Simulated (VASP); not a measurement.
# WS2 in VASP: single point with r2SCAN

Aim: the single point of WS2 with r2SCAN.

Everything below comes from runs of VASP 6.6.1. Logs are shortened: lines on timing, memory, paths and dates and some standing lists are left out, and cuts for length are marked.

### 1 The cell of the first run

The cell holds a sheet with vacuum, 3 atoms: a = 3.124 Å, b = 3.124 Å, c = 19.145 Å, α = 90.00°, β = 90.00°, γ = 120.00°.

### 2 Single point, r2SCAN

The input, POSCAR:

```
WS2
1.0
    3.1238469200      0.0000000000      0.0000000000
   -1.5619234600      2.7053307902      0.0000000000
    0.0000000000      0.0000000000     19.1450426228
S W
2 1
Direct
    0.6666666667      0.3333333333      0.4178627417
    0.6666666667      0.3333333333      0.5821372583
    0.3333333333      0.6666666667      0.5000000000
```

The input, INCAR.step1:

```
PREC = Accurate
ENCUT = 440
ISMEAR = 0
SIGMA = 0.03
LREAL = F
LASPH = T
NELM = 120
LDIPOL = T
IDIPOL = 3
DIPOL = 0.5 0.5 0.500
NBANDS = 20
GGA = PE
ALGO = Normal
EDIFF = 1E-5
LWAVE = T
LCHARG = F
GGA_COMPAT = F
NELMDL = -8
```

The input, INCAR.step2:

```
PREC = Accurate
ENCUT = 440
EDIFF = 1E-6
ISMEAR = 0
SIGMA = 0.03
LREAL = F
LASPH = T
NELM = 120
ALGO = Normal
ISIF = 2
LWAVE = F
LCHARG = F
LDIPOL = T
IDIPOL = 3
DIPOL = 0.5 0.5 0.500
METAGGA = R2SCAN
LMIXTAU = T
NBANDS = 20
ISTART = 1
GGA_COMPAT = F
```

The input, KPOINTS:

```
Automatic mesh
0
Gamma
  12 12 1
```

Potentials or basis: VASP PAW PBE potentials, release 64 (S, W_sv).

Run with:

```bash
> cat potpaw_PBE.64/S/POTCAR potpaw_PBE.64/W_sv/POTCAR > POTCAR
> cp INCAR.step1 INCAR
> mpirun -np 1 vasp_std > vasp.out
> cp INCAR.step2 INCAR
> mpirun -np 1 vasp_std > vasp.out
```

OUTCAR:

```text
PREC = Accurate
   ENCUT = 440
   EDIFF = 1E-6
   ISMEAR = 0
   LREAL = F
   LASPH = T
   NELM = 120
   ISIF = 2
   METAGGA = R2SCAN
   ISTART = 1

 ion  position               nearest neighbor table
   1  0.667  0.333  0.418-   3 2.39   3 2.39   3 2.39
   2  0.667  0.333  0.582-   3 2.39   3 2.39   3 2.39
   3  0.333  0.667  0.500-   1 2.39   2 2.39   1 2.39   2 2.39   1 2.39   2 2.39

  LATTYP: Found a hexagonal cell.
 ALAT       =     3.1238469200
 C/A-ratio  =     6.1286750321

  Lattice vectors:

 A1 = (   3.1238469200,   0.0000000000,   0.0000000000)
 A2 = (  -1.5619234600,   2.7053307902,   0.0000000000)
 A3 = (   0.0000000000,   0.0000000000,  19.1450426228)

Analysis of symmetry for initial positions (statically):
=====================================================================
 Subroutine PRICEL returns:
 Original cell was already a primitive cell.

 Routine SETGRP: Setting up the symmetry group for a
 hexagonal supercell.

 Subroutine GETGRP returns: Found 12 space group operations
 (whereof 12 operations were pure point group operations)
 out of a pool of 24 trial point group operations.

The static configuration has the point symmetry D_3h.

Analysis of symmetry for dynamics (positions and initial velocities):
=====================================================================
 Subroutine PRICEL returns:
 Original cell was already a primitive cell.

 Routine SETGRP: Setting up the symmetry group for a
 hexagonal supercell.

 Subroutine GETGRP returns: Found 12 space group operations
 (whereof 12 operations were pure point group operations)
 out of a pool of 24 trial point group operations.

The dynamic configuration has the point symmetry D_3h.

 Subroutine INISYM returns: Found 12 space group operations
 (whereof 12 operations are pure point group operations),
 and found     1 'primitive' translations

----------------------------------------------------------------------------------------

                                     Primitive cell

  volume of cell :     161.7955

  direct lattice vectors                    reciprocal lattice vectors
     3.123846920  0.000000000  0.000000000     0.320118119  0.184820282  0.000000000
    -1.561923460  2.705330790  0.000000000     0.000000000  0.369640564  0.000000000
     0.000000000  0.000000000 19.145042623     0.000000000  0.000000000  0.052232843

  length of vectors
     3.123846920  3.123846920 19.145042623     0.369640564  0.369640564  0.052232843

  position of ions in fractional coordinates (direct lattice)
     0.666666667  0.333333333  0.417862742
     0.666666667  0.333333333  0.582137258
     0.333333333  0.666666667  0.500000000

  ion indices of the primitive-cell ions
   primitive index   ion index
                 1           1
                 2           2
                 3           3

----------------------------------------------------------------------------------------

 KPOINTS: Automatic mesh

Automatic generation of k-mesh.
 Grid dimensions read from file:
 generate k-points for:   12   12    1

 Generating k-lattice:

  Cartesian coordinates                     Fractional coordinates (reciprocal lattice)
     0.026676510  0.015401690  0.000000000     0.083333333 -0.000000000  0.000000000
     0.000000000  0.030803380  0.000000000     0.000000000  0.083333333  0.000000000
     0.000000000  0.000000000  0.052232843     0.000000000  0.000000000  1.000000000

  Length of vectors
     0.030803380  0.030803380  0.052232843

  Shift w.r.t. Gamma in fractional coordinates (k-lattice)
     0.000000000  0.000000000  0.000000000

 Subroutine IBZKPT returns following result:
 ===========================================

 Found     19 irreducible k-points:

 Following reciprocal coordinates:
            Coordinates               Weight
  0.000000  0.000000  0.000000      1.000000
  0.083333 -0.000000  0.000000      6.000000
  0.166667 -0.000000  0.000000      6.000000
  0.250000 -0.000000  0.000000      6.000000
  0.333333 -0.000000  0.000000      6.000000
  0.416667  0.000000  0.000000      6.000000
[... 11 lines left out ...]
  0.333333  0.250000  0.000000     12.000000
  0.333333  0.333333  0.000000      2.000000
   k-points           NKPTS =     19   k-points in BZ     NKDIM =     19   number of bands    NBANDS=     20
   number of dos      NEDOS =    301   number of ions     NIONS =      3
   total plane-waves  NPLWV =  80640
   dimension x,y,z NGX =    24 NGY =   24 NGZ =  140
   dimension x,y,z NGXF=    48 NGYF=   48 NGZF=  280
   ions per type =               2   1
   NGX,Y,Z   is equivalent  to a cutoff of  12.77, 12.77, 12.16 a.u.
   NGXF,Y,Z  is equivalent  to a cutoff of  25.54, 25.54, 24.31 a.u.
 SYSTEM =  unknown system
   PREC   = accura    normal or accurate (medium, high low for compatibility)
   ISTART =      1    job   : 0-new  1-cont  2-samecut
   ICHARG =      0    charge: 1-file 2-atom 10-const
   ISPIN  =      1    spin polarized calculation?
   LNONCOLLINEAR =      F non collinear calculations
   LSORBIT =      F    spin-orbit coupling
   LASPH  =      T    aspherical Exc in radial PAW
   ENCUT  =  440.0 eV  32.34 Ry    5.69 a.u.   5.34  5.34 32.74*2*pi/ulx,y,z
   NELM   =    120;   NELMIN=  2; NELMDL=  0     # of ELM steps
   EDIFF  = 0.1E-05   stopping-criterion for ELM
   LREAL  =      F    real-space projection
   EDIFFG = 0.1E-04   stopping-criterion for IOM
   NSW    =      0    number of steps for IOM
   IBRION =     -1    ionic relax: 0-MD 1-quasi-New 2-CG
   NFREE  =      0    steps in history (QN), initial steepest desc. (CG)
   ISIF   =      2    stress and relaxation
   ISYM   =      2    0-nonsym 1-usesym 2-fastsym
   POTIM  = 0.5000    time-step for ionic-motion
   TEBEG  =    0.0;   TEEND  =   0.0 temperature during run
   PSTRESS=    0.0 pullay stress
   NELECT =      26.0000    total number of electrons
   NUPDOWN=      -1.0000    fix difference up-down
   EMIN   =  10.00;   EMAX   =-10.00  energy-range for DOS
   EFERMI =   0.00;   METHOD = LEGACY
   ISMEAR =     0;   SIGMA  =   0.03  broadening in eV -4-tet -1-fermi 0-gaus
   EFERMI_NEDOS =   21; number of points for ismear=-14 and -15
   IALGO  =     38    algorithm
   IMIX   =      4    mixing-type and parameters
     AMIX     =   0.40;   BMIX     =  1.00
     AMIX_MAG =   1.60;   BMIX_MAG =  1.00
  volume/ion in A,a.u.               =      53.93       363.95
  Fermi-wavevector in a.u.,A,eV,Ry     =   0.890042  1.681935 10.778190  0.792175
  Thomas-Fermi vector in A             =   2.011681
   LORBIT       =      0    0 simple, 1 ext, 2 COOP (PROOUT), +10 PAW based schemes
   METAGGA = R2SCAN    functional components
   LHFCALC =     F    Hartree Fock is set to
   AEXX    =    0.0000 exact exchange contribution
   IVDW    =     0    specifies the selected vdW correction
   LEPSILON=     F    determine dielectric tensor
   LRPA    =     F    only Hartree local field effects (RPA)
 non-spin polarized calculation
 Gauss-broadening in eV      SIGMA  =   0.03
  energy-cutoff  :      440.00
  volume of cell :      161.80
 maximum number of plane-waves:      3423
 NGX is ok and might be reduce to    24

 dipolmoment           0.000000      0.000000     -0.000000 electrons x Angstroem

 number of electron      25.9999998 magnetization

 dipolmoment           0.000000      0.000000      0.000000 electrons x Angstroem

 Free energy of the ion-electron system (eV)
  ---------------------------------------------------
  ext. energy  EPLUGINS =         0.00000000
  ---------------------------------------------------
  free energy    TOTEN  =       -70.00154317 eV

  energy without entropy =      -70.00154317  energy(sigma->0) =      -70.00154317

 E-fermi :  -1.5110     XC(G=0):  -4.1809

 val. band max:       -1.7149439711   @ k =   0.3333   0.3333   0.0000
 cond. band min:       0.4465391490   @ k =   0.1667   0.1667   0.0000
 fundamental gap:      2.1614831201
 Fermi energy:        -1.5109762973

 k-point     1 :       0.0000    0.0000    0.0000
  band No.  band energies     occupation
      1     -77.5924      2.00000
      2     -41.2301      2.00000
      3     -41.0070      2.00000
      4     -41.0070      2.00000
      5     -17.4074      2.00000
      6     -15.6622      2.00000
[... 12 lines left out ...]
     19       4.2483      0.00000
     20       4.4372      0.00000

 k-point     2 :       0.0833   -0.0000    0.0000
  band No.  band energies     occupation
      1     -77.5907      2.00000
      2     -41.2245      2.00000
      3     -41.0368      2.00000
      4     -41.0139      2.00000
      5     -17.2793      2.00000
      6     -15.6148      2.00000
[... 12 lines left out ...]
     19       4.3917      0.00000
     20       4.8004      0.00000

 k-point     3 :       0.1667   -0.0000    0.0000
  band No.  band energies     occupation
      1     -77.5861      2.00000
      2     -41.2094      2.00000
      3     -41.1176      2.00000
      4     -41.0325      2.00000
      5     -16.9141      2.00000
      6     -15.4799      2.00000
[... 12 lines left out ...]
     19       4.8108      0.00000
     20       5.3257      0.00000

 k-point     4 :       0.2500   -0.0000    0.0000
  band No.  band energies     occupation
      1     -77.5799      2.00000
      2     -41.2262      2.00000
      3     -41.1887      2.00000
      4     -41.0579      2.00000
      5     -16.3703      2.00000
      6     -15.2814      2.00000
[... 314 lines left out ...]
 k-point    18 :       0.3333    0.2500    0.0000
  band No.  band energies     occupation
      1     -77.5651      2.00000
      2     -41.3635      2.00000
      3     -41.2345      2.00000
      4     -41.1394      2.00000
      5     -14.7492      2.00000
      6     -14.6728      2.00000
[... 12 lines left out ...]
     19       6.5956      0.00000
     20       8.0986      0.00000

 k-point    19 :       0.3333    0.3333    0.0000
  band No.  band energies     occupation
      1     -77.5642      2.00000
      2     -41.3284      2.00000
      3     -41.2877      2.00000
      4     -41.1366      2.00000
      5     -14.6418      2.00000
      6     -14.6240      2.00000
[... 12 lines left out ...]
     19       5.9396      0.00000
     20       8.2864      0.00000

------------------------ aborting loop because EDIFF is reached ----------------------------------------

 vacuum level on the upper side and lower side of the slab       (xc-potential included)        -0.242        -0.242

  FORCE on cell =-STRESS in cart. coord.  units (eV):
  Direction    XX          YY          ZZ          XY          YZ          ZX
  --------------------------------------------------------------------------------------
  -------------------------------------------------------------------------------------
  Total        2.1737584      2.1737584      0.4448849      0.0000000      0.0000000      0.0000000
  in kB       21.5256067     21.5256067      4.4054654      0.0000000      0.0000000      0.0000000
  external PRESSURE =      15.8188929 kB  Pullay stress =       0.0000000 kB

 VOLUME and BASIS-vectors are now :
 -----------------------------------------------------------------------------
  energy-cutoff  :      440.00
  volume of cell :      161.80
      direct lattice vectors                 reciprocal lattice vectors
     3.123846920  0.000000000  0.000000000     0.320118119  0.184820282  0.000000000
    -1.561923460  2.705330790  0.000000000     0.000000000  0.369640564  0.000000000
     0.000000000  0.000000000 19.145042623     0.000000000  0.000000000  0.052232843

 POSITION                                       TOTAL-FORCE (eV/Angst)
 -----------------------------------------------------------------------------------
      1.56192      0.90178      8.00000         0.000000      0.000000     -0.162232
      1.56192      0.90178     11.14504         0.000000     -0.000000      0.162232
     -0.00000      1.80355      9.57252        -0.000000      0.000000      0.000000
 -----------------------------------------------------------------------------------
    total drift:                                0.000000     -0.000000     -0.000000

  FREE ENERGIE OF THE ION-ELECTRON SYSTEM (eV)
  ---------------------------------------------------
  free  energy   TOTEN  =       -70.0015431664 eV

  energy  without entropy=      -70.0015431664  energy(sigma->0) =      -70.00154317

 vacuum level on the upper side and lower side of the slab         3.880         3.880
```

Run time: 3.7 min. Hardware: 1 thread of Intel Xeon 8481C, shared host; peak memory 0.31 GiB.

What came out:

```
Free energy            : -70.0015 eV
Largest force          : 0.162 eV/Å
Band gap on the k mesh : 2.16 eV (least direct gap 2.18 eV)
```

Forces in eV/Å, atoms in the order of the input:
```
S    0.000  0.000 -0.162
S    0.000  0.000  0.162
W    0.000  0.000  0.000
```

Caveat: the PAW data sets were made with another functional, which shifts forces and pressure a little; spin-orbit coupling is left out, which moves the levels of the heavy elements.
